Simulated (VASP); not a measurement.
# GeW (CsCl type) (Pm-3m) in VASP: a series of runs, part 2 of 2

VASP 6.6.1.

## Step 3: Single point, PBE (13.09 Å³/atom)

File INCAR:

```
SYSTEM = GeW
ALGO = Normal
EDIFF = 1E-6
ENCUT = 500
GGA = PE
GGA_COMPAT = .False.
ISIF = 2
ISMEAR = -1
LASPH = .True.
LCHARG = .False.
LREAL = .False.
LWAVE = .False.
NBANDS = 21
NELM = 120
PREC = Accurate
SIGMA = 0.05
```

File KPOINTS:

```
k-points
0
Gamma
  14 14 14
  0 0 0
```

File POSCAR:

```
GeW
1.0
    2.9693599070      0.0000000000      0.0000000000
    0.0000000000      2.9693599070      0.0000000000
    0.0000000000      0.0000000000      2.9693599070
W Ge
1 1
Direct
    0.0000000000      0.0000000000      0.0000000000
    0.5000000000      0.5000000000      0.5000000000
```

Potentials or basis: VASP PAW PBE potentials, release 64 (W_sv, Ge_d).

The run is started by

```
$ cat potpaw_PBE.64/W_sv/POTCAR potpaw_PBE.64/Ge_d/POTCAR > POTCAR
$ mpirun -np 1 vasp_std > vasp.out
```

OUTCAR:

```text
SYSTEM = GeW
   EDIFF = 1E-6
   ENCUT = 500
   GGA = PE
   ISIF = 2
   ISMEAR = -1
   LASPH = .True.
   LREAL = .False.
   NELM = 120
   PREC = Accurate

 ion  position               nearest neighbor table
   1  0.000  0.000  0.000-   2 2.57   2 2.57   2 2.57   2 2.57   2 2.57   2 2.57   2 2.57   2 2.57

   2  0.500  0.500  0.500-   1 2.57   1 2.57   1 2.57   1 2.57   1 2.57   1 2.57   1 2.57   1 2.57

  LATTYP: Found a simple cubic cell.
 ALAT       =     2.9693599070

  Lattice vectors:

[... 763 lines left out ...]
------------------------ aborting loop because EDIFF is reached ----------------------------------------

  FORCE on cell =-STRESS in cart. coord.  units (eV):
  Direction    XX          YY          ZZ          XY          YZ          ZX
  --------------------------------------------------------------------------------------
  -------------------------------------------------------------------------------------
  Total        8.0005150      8.0005150      8.0005150     -0.0000000      0.0000000     -0.0000000
  in kB      489.5984153    489.5984153    489.5984153     -0.0000000      0.0000000     -0.0000000
  external PRESSURE =     489.5984153 kB  Pullay stress =       0.0000000 kB

 VOLUME and BASIS-vectors are now :
 -----------------------------------------------------------------------------
  energy-cutoff  :      500.00
  volume of cell :       26.18
      direct lattice vectors                 reciprocal lattice vectors
     2.969359907  0.000000000  0.000000000     0.336772918  0.000000000  0.000000000
     0.000000000  2.969359907  0.000000000     0.000000000  0.336772918  0.000000000
     0.000000000  0.000000000  2.969359907     0.000000000  0.000000000  0.336772918

 POSITION                                       TOTAL-FORCE (eV/Angst)
 -----------------------------------------------------------------------------------
      0.00000      0.00000      0.00000         0.000000      0.000000      0.000000
      1.48468      1.48468      1.48468         0.000000      0.000000      0.000000
 -----------------------------------------------------------------------------------
    total drift:                                0.000000      0.000000     -0.000000

  FREE ENERGIE OF THE ION-ELECTRON SYSTEM (eV)
  ---------------------------------------------------
  free  energy   TOTEN  =       -16.0213429545 eV

  energy  without entropy=      -16.0064955518  energy(sigma->0) =      -16.01391925
```

OSZICAR:

```text
N       E                     dE             d eps       ncg     rms          rms(c)
DAV:   1     0.196335788272E+03    0.19634E+03   -0.13597E+04  6114   0.312E+03
DAV:   2    -0.115875816563E+01   -0.19749E+03   -0.19037E+03  5213   0.574E+02
DAV:   3    -0.165205206505E+02   -0.15362E+02   -0.15127E+02  5585   0.111E+02
DAV:   4    -0.167559652056E+02   -0.23544E+00   -0.23518E+00  5667   0.143E+01
DAV:   5    -0.167585067880E+02   -0.25416E-02   -0.25415E-02  5634   0.170E+00    0.256E+01
DAV:   6    -0.161101454845E+02    0.64836E+00   -0.13012E+00  6112   0.967E+00    0.963E+00
DAV:   7    -0.160361882262E+02    0.73957E-01   -0.75108E-02  6723   0.479E+00    0.346E+00
DAV:   8    -0.160219793821E+02    0.14209E-01   -0.12028E-02  6691   0.120E+00    0.146E-01
DAV:   9    -0.160213632946E+02    0.61609E-03   -0.17576E-03  5832   0.835E-01    0.582E-02
DAV:  10    -0.160213410292E+02    0.22265E-04   -0.71880E-05  6944   0.102E-01    0.480E-02
DAV:  11    -0.160213428664E+02   -0.18372E-05   -0.50285E-06  5115   0.230E-02    0.673E-03
DAV:  12    -0.160213429545E+02   -0.88094E-07   -0.24617E-07  2860   0.667E-03
   1 F= -.16021343E+02 E0= -.16013919E+02  d E =-.148474E-01
```

stdout:

```text
POSCAR found type information on POSCAR W Ge
 POSCAR found :  2 types and       2 ions
 scaLAPACK will be used
 LDA part: xc-table for (Slater+PW92), standard interpolation
 POSCAR, INCAR and KPOINTS ok, starting setup
 FFT: planning ... GRIDC
 FFT: planning ... GRID_SOFT
 FFT: planning ... GRID
 WAVECAR not read
 entering main loop
```

Wall time 30 s (1 thread of Intel Xeon (Emerald Rapids), shared host); peak memory 0.19 GiB.

Results:

| Property | Result |
| --- | --- |
| Free energy | -16.0213 eV |
| Pressure | 49.0 GPa |
| Band gap on the k mesh | zero (bands 14 and 15 overlap by 5.21 eV) |

Levels at points of the mesh, in eV from the Fermi level:
| k point | band 12 | band 13 | band 14 | band 15 | band 16 | band 17 |
| --- | --- | --- | --- | --- | --- | --- |
| (0.00, 0.00, 0.00) | -4.14 | 1.96 | 1.96 | 1.96 | 2.57 | 2.57 |
| (0.50, 0.00, 0.00) | -3.22 | -2.30 | -2.30 | 2.24 | 4.23 | 6.90 |
| (0.50, 0.50, 0.00) | -4.13 | -3.89 | -0.33 | -0.33 | 4.29 | 5.23 |
| (0.50, 0.50, 0.50) | -7.05 | -5.06 | 4.26 | 4.26 | 4.26 | 4.50 |

Caveat: the cell stands under pressure; spin-orbit coupling is left out, which moves the levels of the heavy elements.

## Step 4: Single point, PBE

This run uses another cell than the first one, of 15.40 Å³/atom.

File INCAR:

```
PREC = Accurate
ENCUT = 500
EDIFF = 1E-6
ISMEAR = -1
SIGMA = 0.05
LREAL = False
LASPH = True
NELM = 120
ALGO = Normal
ISIF = 2
LWAVE = False
LCHARG = True
GGA = PE
LELF = True
LVHAR = True
NBANDS = 21
GGA_COMPAT = False
```

File KPOINTS:

```
Automatic mesh
0
Gamma
  14 14 14
```

File POSCAR:

```
GeW
1.0
    3.1346003385      0.0000000000      0.0000000000
    0.0000000000      3.1346003385      0.0000000000
    0.0000000000      0.0000000000      3.1346003385
W Ge
1 1
Direct
    0.0000000000      0.0000000000      0.0000000000
    0.5000000000      0.5000000000      0.5000000000
```

The run is started by

```
$ cat potpaw_PBE.64/W_sv/POTCAR potpaw_PBE.64/Ge_d/POTCAR > POTCAR
$ mpirun -np 1 vasp_std > vasp.out
```

Wall time 40 s (1 thread of Intel Xeon (Emerald Rapids), shared host); peak memory 0.19 GiB.

Results (log left out):

| Property | Result |
| --- | --- |
| Free energy | -16.6390 eV |
| Pressure | 0.3 GPa |
| Band gap on the k mesh | zero (bands 14 and 15 overlap by 4.23 eV) |

Levels at points of the mesh, in eV from the Fermi level:
| k point | band 10 | band 11 | band 12 | band 13 | band 14 | band 15 | band 16 | band 17 | band 18 | band 19 |
| --- | --- | --- | --- | --- | --- | --- | --- | --- | --- | --- |
| (0.00, 0.00, 0.00) | -12.95 | -3.29 | -3.29 | 1.57 | 1.57 | 1.57 | 2.23 | 2.23 | 2.23 | 6.84 |
| (0.50, 0.00, 0.00) | -9.51 | -7.82 | -2.51 | -1.84 | -1.84 | 1.80 | 3.33 | 7.01 | 8.93 | 9.19 |
| (0.50, 0.50, 0.00) | -9.22 | -3.68 | -3.68 | -3.33 | -0.22 | -0.22 | 3.39 | 3.74 | 5.07 | 5.10 |
| (0.50, 0.50, 0.50) | -5.81 | -5.81 | -5.81 | -5.25 | 3.54 | 3.54 | 3.59 | 3.59 | 3.59 | 7.94 |

Caveat: spin-orbit coupling is left out, which moves the levels of the heavy elements.
